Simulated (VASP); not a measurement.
A run of VASP 6.6.1 is set up as follows.

File INCAR:

```
PREC = Accurate
ENCUT = 520
EDIFF = 1E-6
ISMEAR = -1
SIGMA = 0.02
LREAL = F
LASPH = T
NELM = 60
ALGO = Normal
ISIF = 2
LWAVE = F
LCHARG = F
GGA = PE
NBANDS = 56
```

Contents of KPOINTS:

```
Automatic mesh
0
Gamma
  6 6 2
```

The input POSCAR:

```
In2BiP
1.0
    4.4717870400      0.0000000000      0.0000000000
    0.0000000000      4.4717870400      0.0000000000
    0.0000000000      0.0000000000     12.7058745884
P In Bi
2 4 2
Direct
    0.5000000000      0.0000000000      0.1074525004
    0.0000000000      0.5000000000      0.8925474996
    0.5000000000      0.5000000000      0.0000000000
    0.0000000000      0.0000000000      0.7841742497
    0.5000000000      0.5000000000      0.5000000000
    0.0000000000      0.0000000000      0.2158257503
    0.5000000000      0.0000000000      0.6416566776
    0.0000000000      0.5000000000      0.3583433224
```

Potentials or basis: VASP PAW PBE potentials, release 64 (P, In_d, Bi_d).

Launch:

```bash
$ cat potpaw_PBE.64/P/POTCAR potpaw_PBE.64/In_d/POTCAR potpaw_PBE.64/Bi_d/POTCAR > POTCAR
$ mpirun -np 1 vasp_std > vasp.out
```

(1) What does it give for the pressure?

(2) Predict the largest force.

(3) Estimate the band gap on the k mesh.

## Answers

(1) 1.3 GPa.

(2) 0.007 eV/Å.

(3) zero (filled and empty bands touch).

Caveat: spin-orbit coupling is left out, which moves the levels of the heavy elements.

Run time: the PBE single point behind this (8 atoms in its input) took 8.6 min (wall time) on one MPI rank of Intel Xeon 8259CL. The host was shared, so the time is rough.
